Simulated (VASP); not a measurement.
# NaF (Fm-3m) in VASP: relaxation of cell and atoms with r2SCAN

Aim: the relaxation of cell and atoms of NaF with r2SCAN.

Program: VASP 6.6.1. These are calculated values, not measurements. Logs are shortened: lines on timing, memory, paths and dates and some standing lists are left out, and cuts for length are marked.

## (1) The cell of the first run

The structure is cubic, space group Fm-3m (No. 225). The conventional cell has a = 4.640 Å, b = 4.640 Å, c = 4.640 Å, α = 90.00°, β = 90.00°, γ = 90.00°. Within 3.1 Å of Na (site symmetry m-3m) lie 6 F at 2.32 Å. F (site symmetry m-3m) has 6 Na at 2.32 Å within 3.1 Å.

## (2) Relaxation of cell and atoms, r2SCAN

Contents of POSCAR:

```
NaF
1.0
    0.0000000000      2.3200000000      2.3200000000
    2.3200000000      0.0000000000      2.3200000000
    2.3200000000      2.3200000000      0.0000000000
Na F
1 1
Direct
    0.0000000000      0.0000000000      0.0000000000
    0.5000000000      0.5000000000      0.5000000000
```

Contents of INCAR.step1:

```
PREC     = Accurate       # precision mode
ENCUT    = 660            # plane-wave cutoff, eV
ISMEAR   = 0              # smearing method
SIGMA    = 0.02           # smearing width, eV
LREAL    = False          # projectors in reciprocal space
LASPH    = True           # aspherical terms in the spheres
NELM     = 120            # most SCF steps
GGA      = PE             # functional
ALGO     = Normal         # electronic algorithm
EDIFF    = 1E-5           # SCF threshold, eV
LWAVE    = True           # write WAVECAR
LCHARG   = False          # write CHGCAR
GGA_COMPAT= False        
IBRION   = 2              # ionic algorithm
ISIF     = 3              # what is computed and relaxed
EDIFFG   = -0.005         # ionic threshold
NELMIN   = 4            
NSW      = 100            # ionic steps
```

Contents of INCAR.step2:

```
PREC     = Accurate       # precision mode
ENCUT    = 660            # plane-wave cutoff, eV
EDIFF    = 1E-7           # SCF threshold, eV
ISMEAR   = 0              # smearing method
SIGMA    = 0.02           # smearing width, eV
LREAL    = False          # projectors in reciprocal space
LASPH    = True           # aspherical terms in the spheres
NELM     = 120            # most SCF steps
ALGO     = Normal         # electronic algorithm
ISIF     = 3              # what is computed and relaxed
LWAVE    = False          # write WAVECAR
LCHARG   = False          # write CHGCAR
METAGGA  = R2SCAN         # meta-GGA
LMIXTAU  = True         
IBRION   = 2              # ionic algorithm
NSW      = 100            # ionic steps
EDIFFG   = -0.002         # ionic threshold
ISTART   = 1            
GGA_COMPAT= False        
NELMIN   = 4
```

Contents of KPOINTS:

```
Automatic mesh
0
Gamma
  8 8 8
```

Potentials or basis: VASP PAW PBE potentials, release 64 (Na_pv, F).

Run with:

```bash
$ cat potpaw_PBE.64/Na_pv/POTCAR potpaw_PBE.64/F/POTCAR > POTCAR
$ cp INCAR.step1 INCAR
$ mpirun -np 1 vasp_std > vasp.out
$ cp INCAR.step2 INCAR
$ mpirun -np 1 vasp_std > vasp.out
```

OUTCAR:

```text
PREC = Accurate
   ENCUT = 660
   EDIFF = 1E-7
   ISMEAR = 0
   LREAL = False
   LASPH = True
   NELM = 120
   ISIF = 3
   METAGGA = R2SCAN
   IBRION = 2
   NSW = 100
   EDIFFG = -0.002
   ISTART = 1
   NELMIN = 4

 ion  position               nearest neighbor table
   1  0.000  0.000  0.000-   2 2.32   2 2.32   2 2.32   2 2.32   2 2.32   2 2.32
   2  0.500  0.500  0.500-   1 2.32   1 2.32   1 2.32   1 2.32   1 2.32   1 2.32

  LATTYP: Found a face centered cubic cell.
 ALAT       =     4.6400000000

  Lattice vectors:

 A1 = (   0.0000000000,   2.3200000000,   2.3200000000)
 A2 = (   2.3200000000,   0.0000000000,   2.3200000000)
 A3 = (   2.3200000000,   2.3200000000,   0.0000000000)

Analysis of symmetry for initial positions (statically):
=====================================================================
 Subroutine PRICEL returns:
 Original cell was already a primitive cell.

 Routine SETGRP: Setting up the symmetry group for a
 face centered cubic supercell.

 Subroutine GETGRP returns: Found 48 space group operations
 (whereof 48 operations were pure point group operations)
 out of a pool of 48 trial point group operations.

The static configuration has the point symmetry O_h .

Analysis of symmetry for dynamics (positions and initial velocities):
=====================================================================
 Subroutine PRICEL returns:
 Original cell was already a primitive cell.

 Routine SETGRP: Setting up the symmetry group for a
 face centered cubic supercell.

 Subroutine GETGRP returns: Found 48 space group operations
 (whereof 48 operations were pure point group operations)
 out of a pool of 48 trial point group operations.

The dynamic configuration has the point symmetry O_h .

 Subroutine INISYM returns: Found 48 space group operations
 (whereof 48 operations are pure point group operations),
 and found     1 'primitive' translations

----------------------------------------------------------------------------------------

                                     Primitive cell

  volume of cell :      24.9743

  direct lattice vectors                    reciprocal lattice vectors
     0.000000000  2.320000000  2.320000000    -0.215517241  0.215517241  0.215517241
     2.320000000  0.000000000  2.320000000     0.215517241 -0.215517241  0.215517241
     2.320000000  2.320000000  0.000000000     0.215517241  0.215517241 -0.215517241

  length of vectors
     3.280975465  3.280975465  3.280975465     0.373286812  0.373286812  0.373286812

  position of ions in fractional coordinates (direct lattice)
     0.000000000  0.000000000  0.000000000
[... 91 lines left out ...]
   EMIN   =  10.00;   EMAX   =-10.00  energy-range for DOS
   EFERMI =   0.00;   METHOD = LEGACY
   ISMEAR =     0;   SIGMA  =   0.02  broadening in eV -4-tet -1-fermi 0-gaus
   EFERMI_NEDOS =   21; number of points for ismear=-14 and -15
   IALGO  =     38    algorithm
   IMIX   =      4    mixing-type and parameters
     AMIX     =   0.40;   BMIX     =  1.00
     AMIX_MAG =   1.60;   BMIX_MAG =  1.00
  volume/ion in A,a.u.               =      12.49        84.27
  Fermi-wavevector in a.u.,A,eV,Ry     =   1.349852  2.550851 24.791186  1.822101
  Thomas-Fermi vector in A             =   2.477405
   LORBIT       =      0    0 simple, 1 ext, 2 COOP (PROOUT), +10 PAW based schemes
   METAGGA = R2SCAN    functional components
   LHFCALC =     F    Hartree Fock is set to
   AEXX    =    0.0000 exact exchange contribution
   IVDW    =     0    specifies the selected vdW correction
   LEPSILON=     F    determine dielectric tensor
   LRPA    =     F    only Hartree local field effects (RPA)
 conjugate gradient relaxation of ions
 non-spin polarized calculation
 Gauss-broadening in eV      SIGMA  =   0.02
  energy-cutoff  :      660.00
  volume of cell :       24.97
 maximum number of plane-waves:       982
   NGX = 13   NGY = 13   NGZ = 13

--------------------------------------- Ionic step        1  -------------------------------------------

 number of electron      14.0000006 magnetization

 Free energy of the ion-electron system (eV)
  ---------------------------------------------------
  ext. energy  EPLUGINS =         0.00000000
  ---------------------------------------------------
  free energy    TOTEN  =       -12.60320846 eV

  energy without entropy =      -12.60320846  energy(sigma->0) =      -12.60320846

------------------------ aborting loop because EDIFF is reached ----------------------------------------

  FORCE on cell =-STRESS in cart. coord.  units (eV):
  Direction    XX          YY          ZZ          XY          YZ          ZX
  --------------------------------------------------------------------------------------
  -------------------------------------------------------------------------------------
  Total       -0.3595212     -0.3595212     -0.3595212      0.0000000     -0.0000000      0.0000000
  in kB      -23.0643445    -23.0643445    -23.0643445      0.0000000     -0.0000000      0.0000000
  external PRESSURE =     -23.0643445 kB  Pullay stress =       0.0000000 kB
[... 95 lines left out ...]
--------------------------------------- Ionic step        4  -------------------------------------------

 number of electron      13.9999998 magnetization

 E-fermi :  -2.3513     XC(G=0): -10.0608

 val. band max:       -2.4981003936   @ k =   0.0000   0.0000   0.0000
 cond. band min:       4.9889227840   @ k =   0.0000   0.0000   0.0000
 fundamental gap:      7.4870231776
 Fermi energy:        -2.3513486869

 k-point     1 :       0.0000    0.0000    0.0000
  band No.  band energies     occupation
      1     -22.8845      2.00000
      2     -21.8338      2.00000
      3     -21.8338      2.00000
      4     -21.8338      2.00000
      5      -2.4981      2.00000
      6      -2.4981      2.00000
      7      -2.4981      2.00000
      8       4.9889      0.00000
      9      17.6755      0.00000
     10      17.6755      0.00000
     11      17.6755      0.00000
[... 357 lines left out ...]
--------------------------------------- Ionic step        5  -------------------------------------------

 number of electron      14.0000000 magnetization

 Free energy of the ion-electron system (eV)
  ---------------------------------------------------
  ext. energy  EPLUGINS =         0.00000000
  ---------------------------------------------------
  free energy    TOTEN  =       -12.61208079 eV

  energy without entropy =      -12.61208079  energy(sigma->0) =      -12.61208079

 E-fermi :  -2.3440     XC(G=0):  -9.9884

 val. band max:       -2.5578360953   @ k =   0.0000   0.0000   0.0000
 cond. band min:       4.8488305136   @ k =   0.0000   0.0000   0.0000
 fundamental gap:      7.4066666089
 Fermi energy:        -2.3440276931

 k-point     1 :       0.0000    0.0000    0.0000
  band No.  band energies     occupation
      1     -22.9208      2.00000
      2     -21.9333      2.00000
      3     -21.9333      2.00000
      4     -21.9333      2.00000
      5      -2.5578      2.00000
      6      -2.5578      2.00000
      7      -2.5578      2.00000
      8       4.8488      0.00000
      9      17.5190      0.00000
     10      17.5190      0.00000
     11      17.5190      0.00000
[... 351 lines left out ...]
  FREE ENERGIE OF THE ION-ELECTRON SYSTEM (eV)
  ---------------------------------------------------
  free  energy   TOTEN  =       -12.6120807856 eV

  energy  without entropy=      -12.6120807856  energy(sigma->0) =      -12.61208079

 reached required accuracy - stopping structural energy minimisation
```

OUTCAR.step1:

```text
PREC = Accurate
   ENCUT = 660
   ISMEAR = 0
   LREAL = False
   LASPH = True
   NELM = 120
   GGA = PE
   EDIFF = 1E-5
[... 806 lines left out ...]
  -------------------------------------------------------------------------------------
  Total       -0.0048522     -0.0048522     -0.0048522     -0.0000000      0.0000000      0.0000000
  in kB       -0.3015138     -0.3015138     -0.3015138     -0.0000000      0.0000000      0.0000000
  external PRESSURE =      -0.3015138 kB  Pullay stress =       0.0000000 kB
[... 17 lines left out ...]
  FREE ENERGIE OF THE ION-ELECTRON SYSTEM (eV)
  ---------------------------------------------------
  free  energy   TOTEN  =        -8.5701980968 eV

  energy  without entropy=       -8.5701980968  energy(sigma->0) =       -8.57019810

 reached required accuracy - stopping structural energy minimisation
```

Run time: 8.3 min. Hardware: 1 thread of Intel Xeon 8481C, shared host; peak memory 0.17 GiB.

Results:

* Free energy: -12.6121 eV
* Relaxed volume: 11.95 Å³/atom
* Relaxed cell: a = 3.233 Å, b = 3.233 Å, c = 3.233 Å, α = 60.00°, β = 60.00°, γ = 60.00°
* Space group after relaxing (to 0.1 Å): Fm-3m (No. 225)
* Energy gained by relaxing: 4.4 meV/atom
* Ionic steps: 5
* Pressure after relaxing: 0.0 GPa
* Band gap on the k mesh: 7.41 eV

The path:
```csv
step,energy change (eV),largest force (eV/Å),pressure (GPa),volume (Å³)
1,0.0000,0.0000,-2.31,24.97
2,-0.0072,0.0000,-0.99,24.33
3,-0.0085,0.0000,-0.43,24.08
4,-0.0084,0.0000,0.79,23.58
5,-0.0089,0.0000,0.00,23.90
```

Final structure:
```
Na F
1.0
     0.00000    2.28625    2.28625
     2.28625    0.00000    2.28625
     2.28625    2.28625    0.00000
Na F
1 1
Cartesian
  0.0000 0.0000 0.0000
  2.2863 2.2863 2.2863
```

Levels at points of the mesh, in eV from the valence-band top:
```tsv
k point	band 4	band 5	band 6	band 7	band 8	band 9	band 10	band 11
(0.00, 0.00, 0.00)	-19.38	0.00	0.00	0.00	7.41	20.08	20.08	20.08
(0.50, 0.00, 0.00)	-18.85	-1.64	-0.29	-0.29	11.89	13.77	21.87	21.87
(0.50, 0.50, 0.00)	-19.43	-1.32	-0.42	-0.42	14.06	14.42	15.26	21.66
```

Caveat: the PAW data sets were made with another functional, which shifts forces and pressure a little.
